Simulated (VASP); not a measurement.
TiH5, 6 atoms in the cell. The structure is hexagonal, space group P-6m2 (No. 187). Conventional cell: a = 3.142 Å, b = 3.142 Å, c = 7.057 Å, α = 90.00°, β = 90.00°, γ = 120.00°. Ti (site symmetry -6m2) has 6 H at 2.46 Å and 6 Ti at 3.14 Å within 3.2 Å. H (site symmetry 3m) has 9 H at 2.17 to 2.93 Å and 3 Ti at 2.46 Å within 3.0 Å. Within 1.6 Å of H (site symmetry mm2) lie 2 H at 1.23 Å. The cell was generated, and may not be a known phase.

| Property | Result |
| --- | --- |
| Program | VASP 6.6.1 |
| Task | relaxation of cell and atoms |
| Functional | PBE |
| Potentials or basis | VASP PAW PBE potentials, release 64 (Ti_sv, H) |
| Cutoff | 500 eV |
| k mesh | 6 × 6 × 3 |
| Occupations | gaussian, width 0.2 eV |
| Spin | no spin polarisation |
| Dipole correction | no |
| Further INCAR settings | ALGO = Normal; EDIFF = 1e-07; IBRION = 2; EDIFFG = -0.08; NSW = 36; ISIF = 3 |

Potentials or basis: VASP PAW PBE potentials, release 64 (Ti_sv, H).

Command:

```sh
$ cat potpaw_PBE.64/Ti_sv/POTCAR potpaw_PBE.64/H/POTCAR > POTCAR
$ mpirun -np 1 vasp_std > vasp.out
```

Hardware: 1 thread of Intel Xeon 8481C, with other jobs on the host.

Q: Estimate the wall time of this run.

A: Run time: 110 s on 1 thread of Intel Xeon 8481C (shared host), peak memory 0.19 GiB. Counts: scf iterations 179, k points 14, ion steps 15.
